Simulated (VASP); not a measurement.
# InPd (Pm-3m) in VASP: single point with PBEsol

Aim: the single point of InPd with PBEsol.

All numbers are computed with VASP 6.6.1; they aren't measurements. Logs are shortened: lines on timing, memory, paths and dates and some standing lists are left out, and cuts for length are marked.

## 1. The cell of the first run

It takes space group Pm-3m (No. 221, cubic). The conventional cell has a = 3.470 Å, b = 3.470 Å, c = 3.470 Å, α = 90.00°, β = 90.00°, γ = 90.00°. In (site symmetry m-3m) has 8 Pd at 3.01 Å and 6 In at 3.47 Å within 4.0 Å. Within 4.0 Å of Pd (site symmetry m-3m) lie 8 In at 3.01 Å and 6 Pd at 3.47 Å.

## 2. Single point, PBEsol

Input file INCAR:

```
SYSTEM = InPd
ALGO = Normal ; EDIFF = 1E-6
ENCUT = 500 ; GGA = PS
GGA_COMPAT = .False. ; ISIF = 2
ISMEAR = -1 ; LASPH = .True.
LCHARG = .False. ; LREAL = .False.
LWAVE = .False. ; NBANDS = 18
NELM = 120 ; PREC = Accurate
SIGMA = 0.1
```

Input file KPOINTS:

```
k-points
0
Gamma
  10 10 10
  0 0 0
```

Input file POSCAR:

```
InPd
1.0
    3.4699050000      0.0000000000      0.0000000000
    0.0000000000      3.4699050000      0.0000000000
    0.0000000000      0.0000000000      3.4699050000
In Pd
1 1
Direct
    0.0000000000      0.0000000000      0.0000000000
    0.5000000000      0.5000000000      0.5000000000
```

Potentials or basis: VASP PAW PBE potentials, release 64 (In_d, Pd).

On the command line:

```sh
> cat potpaw_PBE.64/In_d/POTCAR potpaw_PBE.64/Pd/POTCAR > POTCAR
> mpirun -np 1 vasp_std > vasp.out
```

OUTCAR:

```text
SYSTEM = InPd
   EDIFF = 1E-6
   ENCUT = 500
   GGA = PS
   ISIF = 2
   ISMEAR = -1
   LASPH = .True.
   LREAL = .False.
   NELM = 120
   PREC = Accurate

 ion  position               nearest neighbor table
   1  0.000  0.000  0.000-   2 3.01   2 3.01   2 3.01   2 3.01   2 3.01   2 3.01   2 3.01   2 3.01

   2  0.500  0.500  0.500-   1 3.01   1 3.01   1 3.01   1 3.01   1 3.01   1 3.01   1 3.01   1 3.01

  LATTYP: Found a simple cubic cell.
 ALAT       =     3.4699050000

  Lattice vectors:

 A1 = (   3.4699050000,   0.0000000000,   0.0000000000)
 A2 = (   0.0000000000,   3.4699050000,   0.0000000000)
 A3 = (   0.0000000000,   0.0000000000,   3.4699050000)

Analysis of symmetry for initial positions (statically):
=====================================================================
 Subroutine PRICEL returns:
 Original cell was already a primitive cell.

 Routine SETGRP: Setting up the symmetry group for a
 simple cubic supercell.

 Subroutine GETGRP returns: Found 48 space group operations
 (whereof 48 operations were pure point group operations)
 out of a pool of 48 trial point group operations.

The static configuration has the point symmetry O_h .

Analysis of symmetry for dynamics (positions and initial velocities):
=====================================================================
 Subroutine PRICEL returns:
 Original cell was already a primitive cell.

 Routine SETGRP: Setting up the symmetry group for a
 simple cubic supercell.

 Subroutine GETGRP returns: Found 48 space group operations
 (whereof 48 operations were pure point group operations)
 out of a pool of 48 trial point group operations.

The dynamic configuration has the point symmetry O_h .

 Subroutine INISYM returns: Found 48 space group operations
 (whereof 48 operations are pure point group operations),
 and found     1 'primitive' translations

----------------------------------------------------------------------------------------

                                     Primitive cell

  volume of cell :      41.7785

  direct lattice vectors                    reciprocal lattice vectors
     3.469905000  0.000000000  0.000000000     0.288192328  0.000000000  0.000000000
     0.000000000  3.469905000  0.000000000     0.000000000  0.288192328  0.000000000
     0.000000000  0.000000000  3.469905000     0.000000000  0.000000000  0.288192328

  length of vectors
     3.469905000  3.469905000  3.469905000     0.288192328  0.288192328  0.288192328

  position of ions in fractional coordinates (direct lattice)
     0.000000000  0.000000000  0.000000000
     0.500000000  0.500000000  0.500000000

  ion indices of the primitive-cell ions
   primitive index   ion index
                 1           1
                 2           2

----------------------------------------------------------------------------------------

 KPOINTS: k-points

Automatic generation of k-mesh.
 Grid dimensions read from file:
 generate k-points for:   10   10   10

 Generating k-lattice:

  Cartesian coordinates                     Fractional coordinates (reciprocal lattice)
     0.028819233  0.000000000  0.000000000     0.100000000  0.000000000  0.000000000
     0.000000000  0.028819233  0.000000000     0.000000000  0.100000000  0.000000000
     0.000000000  0.000000000  0.028819233     0.000000000  0.000000000  0.100000000

  Length of vectors
     0.028819233  0.028819233  0.028819233

  Shift w.r.t. Gamma in fractional coordinates (k-lattice)
     0.000000000  0.000000000  0.000000000

 Subroutine IBZKPT returns following result:
 ===========================================

 Found     56 irreducible k-points:

 Following reciprocal coordinates:
            Coordinates               Weight
  0.000000  0.000000  0.000000      1.000000
  0.100000  0.000000  0.000000      6.000000
  0.200000  0.000000  0.000000      6.000000
  0.300000  0.000000  0.000000      6.000000
  0.400000  0.000000  0.000000      6.000000
  0.500000  0.000000  0.000000      3.000000
[... 16 lines left out ...]
  0.200000  0.100000  0.100000     24.000000
  0.300000  0.100000  0.100000     24.000000
 [... further k-points ...]
   k-points           NKPTS =     56   k-points in BZ     NKDIM =     56   number of bands    NBANDS=     18
   number of dos      NEDOS =    301   number of ions     NIONS =      2
   total plane-waves  NPLWV =  21952
   dimension x,y,z NGX =    28 NGY =   28 NGZ =   28
   dimension x,y,z NGXF=    56 NGYF=   56 NGZF=   56
   ions per type =               1   1
   NGX,Y,Z   is equivalent  to a cutoff of  13.42, 13.42, 13.42 a.u.
   NGXF,Y,Z  is equivalent  to a cutoff of  26.83, 26.83, 26.83 a.u.
 SYSTEM =  InPd
   PREC   = accura    normal or accurate (medium, high low for compatibility)
   ISTART =      0    job   : 0-new  1-cont  2-samecut
   ICHARG =      2    charge: 1-file 2-atom 10-const
   ISPIN  =      1    spin polarized calculation?
   LNONCOLLINEAR =      F non collinear calculations
   LSORBIT =      F    spin-orbit coupling
   LASPH  =      T    aspherical Exc in radial PAW
   ENCUT  =  500.0 eV  36.75 Ry    6.06 a.u.   6.33  6.33  6.33*2*pi/ulx,y,z
   NELM   =    120;   NELMIN=  2; NELMDL= -5     # of ELM steps
   EDIFF  = 0.1E-05   stopping-criterion for ELM
   LREAL  =      F    real-space projection
   EDIFFG = 0.1E-04   stopping-criterion for IOM
   NSW    =      0    number of steps for IOM
   IBRION =     -1    ionic relax: 0-MD 1-quasi-New 2-CG
   NFREE  =      0    steps in history (QN), initial steepest desc. (CG)
   ISIF   =      2    stress and relaxation
   ISYM   =      2    0-nonsym 1-usesym 2-fastsym
   POTIM  = 0.5000    time-step for ionic-motion
   TEBEG  =    0.0;   TEEND  =   0.0 temperature during run
   PSTRESS=    0.0 pullay stress
   NELECT =      23.0000    total number of electrons
   NUPDOWN=      -1.0000    fix difference up-down
   EMIN   =  10.00;   EMAX   =-10.00  energy-range for DOS
   EFERMI =   0.00;   METHOD = LEGACY
   ISMEAR =    -1;   SIGMA  =   0.10  broadening in eV -4-tet -1-fermi 0-gaus
   EFERMI_NEDOS =   21; number of points for ismear=-14 and -15
   IALGO  =     38    algorithm
   IMIX   =      4    mixing-type and parameters
     AMIX     =   0.40;   BMIX     =  1.00
     AMIX_MAG =   1.60;   BMIX_MAG =  1.00
  volume/ion in A,a.u.               =      20.89       140.97
  Fermi-wavevector in a.u.,A,eV,Ry     =   1.341734  2.535510 24.493901  1.800251
  Thomas-Fermi vector in A             =   2.469944
   LORBIT       =      0    0 simple, 1 ext, 2 COOP (PROOUT), +10 PAW based schemes
   GGA     = PS    functional components
   LHFCALC =     F    Hartree Fock is set to
   AEXX    =    0.0000 exact exchange contribution
   IVDW    =     0    specifies the selected vdW correction
   LEPSILON=     F    determine dielectric tensor
   LRPA    =     F    only Hartree local field effects (RPA)
 non-spin polarized calculation
  energy-cutoff  :      500.00
  volume of cell :       41.78
 maximum number of plane-waves:      1082
 NGX is ok and might be reduce to    28

 number of electron      23.0000008 magnetization

 Free energy of the ion-electron system (eV)
  ---------------------------------------------------
  ext. energy  EPLUGINS =         0.00000000
  ---------------------------------------------------
  free energy    TOTEN  =        -9.57194881 eV

  energy without entropy =       -9.54781836  energy(sigma->0) =       -9.55988359

 E-fermi :   7.7634     XC(G=0): -11.4310

 val. band max:        7.7201075689   @ k =   0.3000   0.1000   0.0000
 cond. band min:       7.7902515004   @ k =   0.5000   0.5000   0.3000
 fundamental gap:      0.0701439315
 Fermi energy:         7.7634136707

 k-point     1 :       0.0000    0.0000    0.0000
  band No.  band energies     occupation
      1      -6.6537      2.00000
      2      -6.6537      2.00000
      3      -6.4084      2.00000
      4      -6.4084      2.00000
      5      -6.4084      2.00000
      6      -0.9303      2.00000
[... 10 lines left out ...]
     17      17.3172      0.00000
     18      23.3299      0.00000

 k-point     2 :       0.1000    0.0000    0.0000
  band No.  band energies     occupation
      1      -6.6511      2.00000
      2      -6.6328      2.00000
      3      -6.4149      2.00000
      4      -6.4149      2.00000
      5      -6.4068      2.00000
      6      -0.7937      2.00000
[... 10 lines left out ...]
     17      18.1125      0.00000
     18      22.9038      0.00000

 k-point     3 :       0.2000    0.0000    0.0000
  band No.  band energies     occupation
      1      -6.6442      2.00000
      2      -6.5780      2.00000
      3      -6.4320      2.00000
      4      -6.4320      2.00000
      5      -6.4028      2.00000
      6      -0.3862      2.00000
[... 10 lines left out ...]
     17      20.3153      0.00000
     18      21.9939      0.00000

 k-point     4 :       0.3000    0.0000    0.0000
  band No.  band energies     occupation
      1      -6.6357      2.00000
      2      -6.5105      2.00000
      3      -6.4531      2.00000
      4      -6.4531      2.00000
      5      -6.3978      2.00000
      6       0.2815      2.00000
[... 375 lines left out ...]
      4      -6.4226      2.00000
      5      -6.4180      2.00000
      6      -0.5241      2.00000
[... 10 lines left out ...]
     17      18.2999      0.00000
     18      21.8188      0.00000

 k-point    23 :       0.2000    0.1000    0.1000
  band No.  band energies     occupation
      1      -6.6124      2.00000
      2      -6.5631      2.00000
      3      -6.4412      2.00000
      4      -6.4403      2.00000
      5      -6.4177      2.00000
      6      -0.1252      2.00000
[... 10 lines left out ...]
     17      20.0891      0.00000
     18      20.3652      0.00000

 k-point    24 :       0.3000    0.1000    0.1000
  band No.  band energies     occupation
      1      -6.6048      2.00000
      2      -6.4950      2.00000
      3      -6.4667      2.00000
      4      -6.4621      2.00000
      5      -6.4144      2.00000
      6       0.5231      2.00000
[... 10 lines left out ...]
     17      18.4197      0.00000
     18      19.2811      0.00000

 [... further k-points ...]

------------------------ aborting loop because EDIFF is reached ----------------------------------------

  FORCE on cell =-STRESS in cart. coord.  units (eV):
  Direction    XX          YY          ZZ          XY          YZ          ZX
  --------------------------------------------------------------------------------------
  -------------------------------------------------------------------------------------
  Total       -4.0065776     -4.0065776     -4.0065776     -0.0000000     -0.0000000      0.0000000
  in kB     -153.6495817   -153.6495817   -153.6495817     -0.0000000     -0.0000000      0.0000000
  external PRESSURE =    -153.6495817 kB  Pullay stress =       0.0000000 kB

 VOLUME and BASIS-vectors are now :
 -----------------------------------------------------------------------------
  energy-cutoff  :      500.00
  volume of cell :       41.78
      direct lattice vectors                 reciprocal lattice vectors
     3.469905000  0.000000000  0.000000000     0.288192328  0.000000000  0.000000000
     0.000000000  3.469905000  0.000000000     0.000000000  0.288192328  0.000000000
     0.000000000  0.000000000  3.469905000     0.000000000  0.000000000  0.288192328

 POSITION                                       TOTAL-FORCE (eV/Angst)
 -----------------------------------------------------------------------------------
      0.00000      0.00000      0.00000         0.000000      0.000000      0.000000
      1.73495      1.73495      1.73495         0.000000      0.000000      0.000000
 -----------------------------------------------------------------------------------
    total drift:                               -0.000000      0.000000      0.000000

  FREE ENERGIE OF THE ION-ELECTRON SYSTEM (eV)
  ---------------------------------------------------
  free  energy   TOTEN  =        -9.5719488146 eV

  energy  without entropy=       -9.5478183629  energy(sigma->0) =       -9.55988359
```

Run time: 24 s. Hardware: 1 thread of Intel Xeon 8481C, shared host; peak memory 0.19 GiB.

What came out:

```
Free energy            : -9.5719 eV
Pressure               : -15.4 GPa
Band gap on the k mesh : zero (an odd number of electrons rules out a gap without spin polarisation)
```

Caveat: the cell stands under tension; the PAW data sets were made with another functional, which shifts forces and pressure a little; spin-orbit coupling is left out, which moves the levels of the heavy elements.

The gap in the log of VASP goes by the Fermi energy; the results here count the filled bands.